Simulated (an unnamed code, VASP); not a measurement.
**One calculation of MgCd2S3, two programs**

```
Mg Cd S
1.0
     3.69260    0.00000    0.00000
     0.00000    3.69260    0.00000
     0.00000    0.00000   10.93603
Mg Cd S
1 2 3
Direct
  0.50000 0.50000 0.00000
  0.50000 0.00000 0.60809
  0.00000 0.50000 0.39191
  0.50000 0.00000 0.35929
  0.00000 0.50000 0.64071
  0.00000 0.00000 0.00000
```

Change from the starting cell: species swapped into the Hf2GaSb3 type (P-4m2, No. 115).

Alike in both runs: task relaxation of cell and atoms; functional PBE; k mesh 6 × 6 × 2; occupations gaussian, width 0.1 eV; no spin polarisation.

```csv
,VASP,unnamed code
version,VASP 6.6.1,unnamed code
potentials or method,"VASP PAW PBE potentials, release 64 (Mg, Cd, S)","scalar-relativistic, plane waves, PAW"
plane-wave cutoff (eV),600,420
valence electrons in the cell,44,68
```

|  | VASP | unnamed code | unnamed code less VASP |
| --- | --- | --- | --- |
| gap on the k mesh at the Fermi level, each at its own relaxed structure (eV) | 0.61 | 0.66 | +0.045 |
| relaxed volume (Å³/atom) | 24.96 | 24.85 | -0.112 |
| relaxed length of the cell vector where the two differ most in proportion (Å) | 11.000 | 10.936 | -0.0638 |

VASP's potentials hold 44 valence electrons a cell and the unnamed code's 68, so a difference there can come from the potentials and not from the codes.

Time and hardware:

- unnamed code: 50 s of wall time on 1 thread of an Intel Xeon at 2.5 GHz (Skylake/Cascade Lake), started by `dft run input.yaml --threads 1 --pin off --max-ram 2560MiB --backend cpu --events-out ev --progress --plain --runs-dir out`.

Each run was timed once on a shared host, so it is rough. The unnamed code's time covers its whole relaxation, of 2 steps. The unnamed code was a development build. These times show the scale of the cost.
